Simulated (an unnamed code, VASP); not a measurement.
# BaTiO3: VASP beside the unnamed code

The input INCAR:

```
SYSTEM = BaTiO3
PREC = Accurate ; ENCUT = 520
EDIFF = 1E-6 ; ISMEAR = -1
SIGMA = 0.05 ; LREAL = .False.
LASPH = .True. ; NELM = 150
ALGO = Normal ; ISIF = 2
LWAVE = .False. ; LCHARG = .False.
LMAXMIX = 4 ; LDAU = .True.
LDAUTYPE = 2 ; LDAUL = -1 2 -1
LDAUU = 0 1 0 ; LDAUJ = 0 0 0
LDAUPRINT = 1 ; GGA = PE
NBANDS = 28
```

File KPOINTS:

```
regular mesh
0
Gamma
  7 6 7
  0 0 0
```

POSCAR

```
BaTiO3
1.0
    3.7288979900     -0.4219254500      0.0223674800
   -0.2844733300      3.2754742700      3.1100811900
    0.3164270400     -2.7537071700      2.5899183700
Ba Ti O
1 1 3
Direct
    0.0036372600      0.9972694200      0.9985015400
    0.5002452300      0.5116078500      0.5101821300
    0.9983542100      0.4928168200      0.4950359800
    0.4999067000      0.5015397800      0.9945381500
    0.4978566000      0.9929861300      0.4979621900
```

input.yaml

```yaml
crystal:
  lattice:
    - [3.72889799, -0.42192545, 0.02236748]
    - [-0.28447333, 3.27547427, 3.11008119]
    - [0.31642704, -2.75370717, 2.58991837]
  atoms:
    - { symbol: Ba, position: [0.00363726, 0.99726942, 0.99850154] }
    - { symbol: Ti, position: [0.50024523, 0.51160785, 0.51018213] }
    - { symbol: O, position: [0.99835421, 0.49281682, 0.49503598] }
    - { symbol: O, position: [0.4999067, 0.50153978, 0.99453815] }
    - { symbol: O, position: [0.4978566, 0.99298613, 0.49796219] }
hamiltonian:
  xc: pbe
  pseudopotentials: { kind: paw }
  hubbard: { sites: [{ species: Ti, l: d, u_eff: 1.0 }] }
kpoints:
  mp_grid: { grid: [7, 6, 7] }
  band_path:
    path:
      - [[0.0, 0.0, 0.5], [0.0, 0.0, 0.0], [0.0, -0.5, 0.0]]
      - [[0.0, -0.5, 0.5], [0.0, 0.0, 0.0], [0.5, 0.0, 0.0]]
      - [[0.5, 0.0, 0.5], [0.0, 0.0, 0.0], [0.5, -0.5, 0.0]]
      - [[0.5, -0.5, 0.5], [0.0, 0.0, 0.0]]
    npoints: 14
scf:
  occupations: { method: fermi_dirac, width: 0.05 }
  n_extra_bands: 12
output:
  forces: true
  stress: true
  eigenvalues: true
  fatbands: false
```

Alike in both runs: functional PBE; k mesh 7 × 6 × 7; occupations fermi-dirac, width 0.05 eV; no spin polarisation; Hubbard terms Ti d U = 1.0 eV.

```csv
,VASP,unnamed code
version,VASP 6.6.1,unnamed code
potentials or method,"VASP PAW PBE potentials, release 64 (Ba_sv, Ti_sv, O)",unnamed-code PAW
plane-wave cutoff (eV),520,420
valence electrons in the cell,40,40
task,single point,band structure
```

|  | VASP | unnamed code | unnamed code less VASP |
| --- | --- | --- | --- |
| gap on the k mesh at the Fermi level (eV) | 0.61 | 0.71 | +0.105 |
| least direct gap on the mesh (eV) | 0.71 | 0.80 | +0.084 |
| pressure (GPa) | 20.9 | 17.7 | -3.21 |
| traceless stress, the component that is largest in VASP (GPa) | 27.48 | 26.03 | -1.457 |
| rms of the force components (eV/Å) | 0.275 | 0.259 | -0.0163 |

The programs project onto different local orbitals, so the same U acts differently, and such runs can settle in different states. Atom by atom the forces differ by 0.040 eV/Å (rms over components).

Spin-orbit coupling is off throughout.

How long it took:

- unnamed code: 33 s of wall time on 2 threads of an Arm Neoverse V1, started by `dft run input.yaml --threads 2 --pin off --max-ram 5632MiB --backend cpu --events-out ev --progress --plain --runs-dir out`.

Each time is that of a single run on a host shared with other jobs, which can slow it. A run may also have computed things that aren't shown. The unnamed code was a development build.
